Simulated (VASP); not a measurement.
**Hf7GeO15 (a cell with a defect) (vacancy hop of O beside Ge): single point with PBE**

The system is Hf7GeO15 (a cell with a defect) (vacancy hop of O beside Ge).

```
CELL_PARAMETERS angstrom
-0.89291 5.21249 5.27760
4.26871 0.00000 5.27256
5.16162 5.21249 -0.00503
ATOMIC_POSITIONS crystal
Hf 0.44395 0.26088 0.01910
Hf 0.96499 0.75601 0.50821
Hf 0.01709 0.77771 0.94833
Hf 0.51712 0.29569 0.42030
Hf 0.06050 0.22745 0.49397
Hf 0.55959 0.73070 0.99100
Hf 0.99027 0.22497 0.05363
Ge 0.50287 0.68174 0.56903
O 0.10969 0.86279 0.61783
O 0.65808 0.33324 0.09407
O 0.09857 0.41406 0.14319
O 0.78984 0.55443 0.58695
O 0.35457 0.64548 0.92620
O 0.85312 0.16438 0.40022
O 0.38816 0.12809 0.35058
O 0.89358 0.59259 0.87134
O 0.30426 0.02791 0.04807
O 0.05895 0.13008 0.79894
O 0.53313 0.62488 0.29538
O 0.19962 0.48166 0.45571
O 0.69930 0.97433 0.94386
O 0.46652 0.37310 0.69015
O 0.94749 0.88126 0.20436
```

* Program: VASP 6.6.1
* Task: single point
* Functional: PBE
* Potentials or basis: VASP PAW PBE potentials, release 64 (Hf_pv, Ge_d, O)
* Cutoff: 520 eV
* k mesh: 1 × 1 × 1
* Occupations: fermi-dirac, width 0.01 eV
* Spin: no spin polarisation

```
Pressure               : -0.7 GPa
Largest force          : 1.137 eV/Å
Band gap on the k mesh : 1.80 eV
```

Forces in eV/Å, atoms in the order of the input:
```
Hf   0.094  0.039 -0.054
Hf  -0.115  0.044 -0.081
Hf   0.009 -0.084  0.061
Hf   0.056 -0.132  0.089
Hf   0.219 -0.038  0.025
Hf   0.289  0.157 -0.066
Hf   0.018 -0.045 -0.059
Ge  -0.075  0.141  0.117
O    0.084 -0.091 -0.006
O    0.168  0.043  0.004
O   -0.063 -0.132 -0.008
O   -1.118  0.141 -0.149
O    0.059  0.118 -0.067
O   -0.043 -0.029 -0.046
O    0.179 -0.167  0.085
O    0.026 -0.212 -0.041
O    0.075 -0.006  0.041
O   -0.022  0.087 -0.033
O   -0.002  0.119  0.027
O    0.038  0.004  0.159
O    0.067  0.025 -0.024
O    0.061  0.015 -0.028
O   -0.002  0.004  0.052
```

Stress tensor (GPa, compression positive):
```
-1.57 -2.66 -1.25
-2.66  2.93 -2.11
-1.25 -2.11 -3.54
```

Levels at points of the mesh, in eV from the valence-band top:
```
           k point  band 85  band 86  band 87  band 88  band 89  band 90
(0.00, 0.00, 0.00)    -1.61    -1.44     0.00     1.80     2.94     3.20
```

Wall time 49 s on 1 thread of Intel(R) Xeon(R) 6975P-C (Granite Rapids), on a shared host, peak memory 0.37 GiB.

Caveat: the k points lie up to 1.11 Å⁻¹ apart; spin-orbit coupling is left out, which moves the levels of the heavy elements.
